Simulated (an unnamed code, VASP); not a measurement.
## ZnSe in VASP and in the unnamed code

The input INCAR:

```
PREC = Accurate
ENCUT = 500
EDIFF = 1E-6
ISMEAR = -1
SIGMA = 0.08
LREAL = False
LASPH = True
NELM = 120
ALGO = Normal
ISIF = 2
LWAVE = False
LCHARG = False
NBANDS = 16
GGA_COMPAT = False
```

Contents of KPOINTS:

```
regular mesh
0
Gamma
  11 11 11
```

File POSCAR:

```
ZnSe
1.0
    0.0000000000      2.3990942517      2.3990942517
    2.3990942517      0.0000000000      2.3990942517
    2.3990942517      2.3990942517      0.0000000000
Zn Se
1 1
Direct
    0.0000000000      0.0000000000      0.0000000000
    0.2500000000      0.2500000000      0.2500000000
```

Input for the unnamed code:

```yaml
crystal:
  lattice:
    - [0.0, 2.3990942517, 2.3990942517]
    - [2.3990942517, 0.0, 2.3990942517]
    - [2.3990942517, 2.3990942517, 0.0]
  atoms:
    - { symbol: Zn, position: [0.0, 0.0, 0.0] }
    - { symbol: Se, position: [0.25, 0.25, 0.25] }
kpoints:
  mp_grid: { grid: [11, 11, 11] }
scf:
  occupations: { method: fermi_dirac, width: 0.08 }
hamiltonian:
  xc: lda
  pseudopotentials: { kind: all_electron, lapw: { basis_error: 0.001 } }
output:
  forces: true
  stress: true
  eigenvalues: true
  populations: true
```

Change from the starting cell: volume scaled by 0.64, LAPW.

Alike in both runs: task single point; functional LDA; k mesh 11 × 11 × 11; occupations fermi-dirac, width 0.08 eV; no spin polarisation.

|  | VASP | unnamed code |
| --- | --- | --- |
| version | VASP 6.6.1 | unnamed code |
| potentials or method | VASP PAW LDA potentials, release 64 (Zn, Se), cutoff 500 eV | all-electron LAPW, scalar-relativistic |

|  | VASP | unnamed code | unnamed code less VASP |
| --- | --- | --- | --- |
| pressure (GPa) | 90.0 | 88.0 | -2.07 |

LDA's correlation is that of Perdew and Zunger in VASP and of Perdew and Wang (1992) in the unnamed code. Both programs put the cell under a high pressure, so it lies far from rest at this level. The unnamed code ran all-electron here, and VASP with PAW potentials.

Noted on VASP's run: the cell as given lies far from equilibrium.

Run times:

|  | VASP | unnamed code |
| --- | --- | --- |
| wall time | not given | 34 s |
| run on | 1 core | 1 thread |
| processor | Intel Xeon 8259CL | Arm Neoverse V2 |
| launch command | `mpirun -np 1 vasp_std > vasp.out` | `dft run input.yaml --threads 1 --pin off --max-ram 2048MiB --backend cpu --events-out ev --progress --plain --runs-dir out` |

Each time is that of a single run on a shared host, so it is rough. A time includes anything else that the run computed. The unnamed code was a development build.
